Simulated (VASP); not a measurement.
# LiBiSe2 (R-3m) in VASP: a series of runs, part 2 of 2

VASP 6.6.1. Earlier steps stand in the parts before.

## (4) Single point, r2SCAN

This run uses another cell than the first one, of 24.30 Å³/atom.

Input file POSCAR:

```
LiBiSe2
1.0
    2.0599089268      1.1892889734      6.6134011414
   -2.0599089268      1.1892889734      6.6134011414
    0.0000000000     -2.3785779468      6.6134011414
Li Bi Se
1 1 2
Direct
    1.0000000000      0.0000000000      0.0000000000
    0.5000000000      0.5000000000      0.5000000000
    0.2543314314      0.2543314314      0.2543314314
    0.7456685686      0.7456685686      0.7456685686
```

Input file INCAR.step1:

```
SYSTEM = LiBiSe2
  ALGO = Normal
  EDIFF = 1E-4
  ENCUT = 520
  GGA = PE
  ISMEAR = -1
  LASPH = .True.
  LCHARG = .False.
  LREAL = .False.
  LWAVE = .True.
  NBANDS = 23
  NELM = 100
  PREC = Accurate
  SIGMA = 0.02
```

Input file INCAR.step2:

```
SYSTEM = LiBiSe2
  ALGO = Normal
  EDIFF = 1E-7
  ENCUT = 520
  ISIF = 2
  ISMEAR = -1
  ISTART = 1
  LASPH = .True.
  LCHARG = .False.
  LMIXTAU = .True.
  LREAL = .False.
  LWAVE = .False.
  METAGGA = R2SCAN
  NBANDS = 23
  NELM = 100
  PREC = Accurate
  SIGMA = 0.02
```

Input file KPOINTS:

```
k-points
0
Gamma
  6 6 6
  0 0 0
```

Potentials or basis: VASP PAW PBE potentials, release 64 (Li_sv, Bi_d, Se).

Launch:

```
$ cat potpaw_PBE.64/Li_sv/POTCAR potpaw_PBE.64/Bi_d/POTCAR potpaw_PBE.64/Se/POTCAR > POTCAR
$ cp INCAR.step1 INCAR
$ mpirun -np 1 vasp_std > vasp.out
$ cp INCAR.step2 INCAR
$ mpirun -np 1 vasp_std > vasp.out
```

OUTCAR:

```text
SYSTEM = LiBiSe2
   EDIFF = 1E-7
   ENCUT = 520
   ISIF = 2
   ISMEAR = -1
   ISTART = 1
   LASPH = .True.
   LREAL = .False.
   METAGGA = R2SCAN
   NELM = 100
   PREC = Accurate

 ion  position               nearest neighbor table
   1  0.000  0.000  0.000-
   2  0.500  0.500  0.500-   3 2.95   3 2.95   4 2.95   4 2.95   3 2.95   4 2.95
   3  0.254  0.254  0.254-   2 2.95   2 2.95   2 2.95
   4  0.746  0.746  0.746-   2 2.95   2 2.95   2 2.95

  LATTYP: Found a trigonal (rhomboedric) cell.
 ALAT       =     7.0281368588
 COS(alpha) =     0.8281911167

  Lattice vectors:

 A1 = (   2.0599089268,   1.1892889734,   6.6134011414)
 A2 = (  -2.0599089268,   1.1892889734,   6.6134011414)
 A3 = (   0.0000000000,  -2.3785779468,   6.6134011414)

Analysis of symmetry for initial positions (statically):
=====================================================================
 Subroutine PRICEL returns:
 Original cell was already a primitive cell.

 Routine SETGRP: Setting up the symmetry group for a
 trigonal (rhombohedral) supercell.

 Subroutine GETGRP returns: Found 12 space group operations
 (whereof 12 operations were pure point group operations)
[... 169 lines left out ...]

 val. band max:        3.7857557020   @ k =   0.5000   0.5000   0.5000
 cond. band min:       5.1802029800   @ k =   0.5000   0.5000   0.5000
 fundamental gap:      1.3944472780
 Fermi energy:         4.1838863326

 k-point     1 :       0.0000    0.0000    0.0000
  band No.  band energies     occupation
      1     -43.6831      2.00000
      2     -19.8270      2.00000
      3     -19.8270      2.00000
      4     -19.8190      2.00000
      5     -19.8070      2.00000
      6     -19.8070      2.00000
[... 613 lines left out ...]
     22      12.2582      0.00000
     23      12.8488      0.00000

 [... further k-points ...]

------------------------ aborting loop because EDIFF is reached ----------------------------------------

  FORCE on cell =-STRESS in cart. coord.  units (eV):
  Direction    XX          YY          ZZ          XY          YZ          ZX
  --------------------------------------------------------------------------------------
  -------------------------------------------------------------------------------------
  Total       -0.0817152     -0.0817152     -0.0534215      0.0000000     -0.0000000      0.0000000
  in kB       -1.3467958     -1.3467958     -0.8804704      0.0000000     -0.0000000      0.0000000
  external PRESSURE =      -1.1913540 kB  Pullay stress =       0.0000000 kB

 VOLUME and BASIS-vectors are now :
 -----------------------------------------------------------------------------
  energy-cutoff  :      520.00
  volume of cell :       97.21
      direct lattice vectors                 reciprocal lattice vectors
     2.059908927  1.189288973  6.613401141     0.242729178  0.140139756  0.050402709
    -2.059908927  1.189288973  6.613401141    -0.242729178  0.140139756  0.050402709
     0.000000000 -2.378577947  6.613401141     0.000000000 -0.280279512  0.050402709

 POSITION                                       TOTAL-FORCE (eV/Angst)
 -----------------------------------------------------------------------------------
      0.00000      0.00000      0.00000        -0.000000      0.000000     -0.000000
      0.00000      0.00000      9.92010         0.000000     -0.000000     -0.000000
      0.00000      0.00000      5.04599        -0.000000      0.000000      0.029546
      0.00000      0.00000     14.79422        -0.000000      0.000000     -0.029546
 -----------------------------------------------------------------------------------
    total drift:                               -0.000000     -0.000000      0.000000

  FREE ENERGIE OF THE ION-ELECTRON SYSTEM (eV)
  ---------------------------------------------------
  free  energy   TOTEN  =       -92.8001305508 eV

  energy  without entropy=      -92.8001305508  energy(sigma->0) =      -92.80013055
```

Run time: 14 min. Hardware: 1 thread of Intel Xeon Platinum 8488C (Sapphire Rapids), shared host; peak memory 0.47 GiB.

What came out:

| Quantity | Value |
| --- | --- |
| Free energy | -92.8001 eV |
| Largest force | 0.030 eV/Å |
| Band gap on the k mesh | 1.39 eV |

Forces on the atoms (eV/Å):
```
Li   0.000  0.000  0.000
Bi   0.000  0.000  0.000
Se   0.000  0.000  0.030
Se   0.000  0.000 -0.030
```

Levels at points of the mesh, in eV from the valence-band top:
```csv
k point,band 12,band 13,band 14,band 15,band 16,band 17,band 18,band 19
"(0.00, 0.00, 0.00)",-1.40,-1.31,-1.02,-1.02,1.67,2.39,2.39,6.46
"(0.50, 0.00, 0.00)",-2.78,-2.52,-1.56,-1.06,2.27,3.75,4.18,5.68
"(0.50, 0.50, 0.00)",-2.93,-2.06,-0.97,-0.92,1.92,2.85,3.21,4.61
"(0.50, 0.50, 0.50)",-1.56,-0.86,-0.86,0.00,1.39,2.55,2.55,5.63
```

Caveat: the cutoff is under 1.25 times the usual one of these potentials, so pressure, stress and relaxed cells hold a basis-set (Pulay) error; the PAW data sets were made with another functional, which shifts forces and pressure a little; spin-orbit coupling is left out, which moves the levels of the heavy elements. A k mesh can miss the band edges.

## (5) Single point, PBE

This run uses another cell than the first one, of 24.30 Å³/atom.

Input file INCAR:

```
PREC = Accurate
ENCUT = 520
EDIFF = 1E-7
ISMEAR = -1
SIGMA = 0.02
LREAL = False
LASPH = True
NELM = 80
ALGO = Normal
ISIF = 2
LWAVE = False
LCHARG = False
GGA = PE
NBANDS = 23
```

Input file KPOINTS:

```
Automatic mesh
0
Gamma
  8 8 8
```

POSCAR is that of step 4.

Launch:

```
$ cat potpaw_PBE.64/Li_sv/POTCAR potpaw_PBE.64/Bi_d/POTCAR potpaw_PBE.64/Se/POTCAR > POTCAR
$ mpirun -np 1 vasp_std > vasp.out
```

Wall time 5.9 min (1 thread of Intel Xeon Platinum 8488C (Sapphire Rapids), shared host); peak memory 0.48 GiB.

It converged, with:

| Property | Result |
| --- | --- |
| Free energy | -15.7032 eV |
| Largest force | 0.153 eV/Å |
| Band gap on the k mesh | 1.05 eV |

Forces in eV/Å, atoms in the order of the input:
```
Li   0.000  0.000  0.000
Bi   0.000  0.000  0.000
Se   0.000  0.000  0.153
Se   0.000  0.000 -0.153
```

Levels at points of the mesh, in eV from the valence-band top:
```
           k point  band 11  band 12  band 13  band 14  band 15  band 16  band 17  band 18  band 19  band 20
(0.00, 0.00, 0.00)    -1.26    -1.26    -1.22    -0.90    -0.90     1.38     2.22     2.22     5.71     7.26
(0.50, 0.00, 0.00)    -3.26    -2.62    -2.41    -1.44    -1.03     1.97     3.54     3.89     5.22     7.10
(0.50, 0.50, 0.00)    -2.87    -2.79    -2.03    -0.84    -0.80     1.59     2.63     2.96     4.20     7.03
(0.50, 0.50, 0.50)    -1.42    -1.42    -0.74    -0.74     0.00     1.05     2.38     2.38     5.06     6.61
```

Caveat: the cutoff is under 1.25 times the usual one of these potentials, so pressure, stress and relaxed cells hold a basis-set (Pulay) error; spin-orbit coupling is left out, which moves the levels of the heavy elements.

## (6) Overview

```tsv
task	level	cell	k mesh	cutoff (eV)	gap on the mesh (eV)	largest force (eV/Å)
relaxation of cell and atoms	PBE	relaxed from a = 6.514 Å, angles 33.6°, 4 atoms, atomic positions A	8 × 8 × 8	600	1.01	-
single point	PBEsol	a = 6.901 Å, angles 34.4°, 4 atoms, atomic positions B	6 × 6 × 6	520	0.89	0.01
single point	r2SCAN	a = 7.028 Å, angles 34.1°, 4 atoms, atomic positions C	6 × 6 × 6	520	1.39	0.03
single point	PBE	a = 7.028 Å, angles 34.1°, 4 atoms, atomic positions C	8 × 8 × 8	520	1.05	0.15
```

Alike in all rows: potentials or basis VASP PAW PBE potentials, release 64 (Li_sv, Bi_d, Se); no spin polarisation; smearing fermi-dirac 0.02 eV.

Caveats: the cutoff is under 1.25 times the usual one of these potentials, so pressure, stress and relaxed cells hold a basis-set (Pulay) error; spin-orbit coupling is left out, which moves the levels of the heavy elements; the PAW data sets were made with another functional, which shifts forces and pressure a little (at least some runs); the volume moved by over 15 % at a fixed basis, so the end points are rough (at least some runs).

Absolute energies hang on the potentials; compare differences alone.
